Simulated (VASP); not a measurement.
MnS: elastic constants with r2SCAN+D3(BJ)+U

MnS:

```
CELL_PARAMETERS angstrom
0.00000 2.60450 2.60450
2.60450 0.00000 2.60450
2.60450 2.60450 0.00000
ATOMIC_POSITIONS crystal
Mn 0.00000 0.00000 0.00000
S 0.50000 0.50000 0.50000
```

```json
{
 "Program": "VASP 6.6.1",
 "Task": "elastic constants",
 "Functional": "r2SCAN",
 "Dispersion": "D3(BJ)",
 "Potentials or basis": "VASP PAW PBE potentials, release 64 (Mn_pv, S)",
 "Cutoff": "550 eV",
 "k mesh": "7 × 7 × 7",
 "Occupations": "methfessel-paxton, width 0.025 eV",
 "Spin": "collinear spin, ferromagnetic start",
 "Starting moments": "[5.05, 0.08] μB",
 "Hubbard terms": "Mn d U = 5.3 eV",
 "Dipole correction": "no",
 "Ions in elastic constants": "relaxed",
 "Further INCAR settings": "ALGO = Normal; EDIFF = 1e-08; NBANDS = 20; IBRION = 6; POTIM = 0.015; NSW = 1; ISIF = 3"
}
```

* Net moment: 5.00 μB per cell
* Site moments: Mn +4.69; S +0.06 μB
* Valence electrons inside the program's atomic spheres: Mn 11.27; S 3.83
* Elastic constants C11, C12, C44: 191, 54, 49 GPa
* Voigt bulk modulus: 100 GPa
* Highest phonon frequency at Γ, LO-TO splitting left out: 228 cm⁻¹
* Dispersion energy per atom: -0.192 eV

Phonon frequencies in cm⁻¹ (negative: imaginary):
```tsv
q point	frequencies
(0.000, 0.000, 0.000)	-7 -7 -7 228 228 228
```

Elastic tensor in Voigt notation (GPa, in the Cartesian axes of the cell as first typed):
```
191  54  54   0   0   0
 54 191  54   0   0   0
 54  54 191   0   0   0
  0   0   0  49   0   0
  0   0   0   0  49   0
  0   0   0   0   0  49
```

Eigenvalues of the final occupation matrices:
```tsv
site	spin	trace	eigenvalues
site 1 d	1	4.76	0.94 0.94 0.94 0.96 0.96
site 1 d	2	0.15	0.01 0.01 0.01 0.06 0.06
```

Clamped-ion elastic tensor (GPa):
```
191  54  54   0   0   0
 54 191  54   0   0   0
 54  54 191   0   0   0
  0   0   0  49   0   0
  0   0   0   0  49   0
  0   0   0   0   0  49
```

Run time: 11 min on 4 MPI ranks on Intel(R) Xeon(R) 6975P-C (Granite Rapids) (shared host), peak memory 0.36 GiB a rank.

Note on the elastic constants: the cell is under a pressure of 3.2 GPa, the mean of the first three numbers on the first "in kB" line of OUTCAR. By convention, VASP's IBRION = 6 tables give the curvature of the energy in logarithmic strain, while the moduli and stability follow from the slopes of stress against strain. In a stressed cell the two differ by the pressure in the nine constants of the upper-left block (C11, C12, …, C33). So 3.2 GPa was added to those nine, and the others, such as C44, are unchanged. That makes C11 191 GPa in place of 188, and the Voigt bulk modulus 100 GPa in place of 97.

Caveat: the cell is under stress, which shifts elastic constants; the PAW data sets were made with another functional, which shifts forces and pressure a little; a cell with one magnetic atom can't hold antiferromagnetic order, which such compounds often take. The state reached can hang on the start; a lower one may exist.
